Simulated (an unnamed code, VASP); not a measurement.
## Two plane-wave programs on Zr2Si2C

```
CELL_PARAMETERS angstrom
3.52148 -0.00031 0.00038
-1.76101 3.04988 -0.00024
0.00165 -0.00042 14.80097
ATOMIC_POSITIONS crystal
Zr 0.33342 0.66665 0.41633
Zr 0.33342 0.66666 0.91632
Zr 0.66658 0.33334 0.08367
Zr 0.66658 0.33333 0.58367
Si 0.33332 0.66667 0.21245
Si 0.33333 0.66667 0.71244
Si 0.66668 0.33333 0.28756
Si 0.66669 0.33334 0.78755
C 0.99999 0.00000 0.50000
C 0.00000 0.00000 0.00000
```

Change from the starting cell: cell x2, atoms moved at random (sigma 0.1 Å) and cell strained at random (1.5 %), then relaxed without symmetry.

Alike in both runs: functional PBE; k mesh 6 × 6 × 2; occupations gaussian, width 0.2 eV; no spin polarisation.

The unnamed code relaxed the structure, and its values are those at the end. VASP's run is a single point on that final structure, the one shown.

|  | VASP | unnamed code |
| --- | --- | --- |
| version | VASP 6.6.1 | unnamed code |
| potentials or method | VASP PAW PBE potentials, release 64 (Zr_sv, Si, C) | scalar-relativistic, plane waves, PAW |
| plane-wave cutoff (eV) | 520 | 420 |
| valence electrons in the cell | 72 | 72 |

VASP gave:

| Property | Result |
| --- | --- |
| gap on the k mesh at the Fermi level (eV) | none |
| pressure (GPa) | 0.1 |
| rms of the force components (eV/Å) | 0.005 |

What did the unnamed code give for the same quantities?

gap on the k mesh at the Fermi level (eV): none; pressure (GPa): 0.0; rms of the force components (eV/Å): 0.003.

A gap of «none» marks a metal or a gap that the smearing closes.

Cost of the runs:

- unnamed code: 54 s of wall time on 1 thread of an AMD EPYC 9R45 (Zen 5), started by `dft run input.yaml --threads 1 --pin off --max-ram 2560MiB --backend cpu --events-out ev --progress --plain --runs-dir out`.

Each run was timed once on a host shared with other jobs, which can slow it. The unnamed code's time covers its whole relaxation, of 6 steps. The unnamed code was a development build.
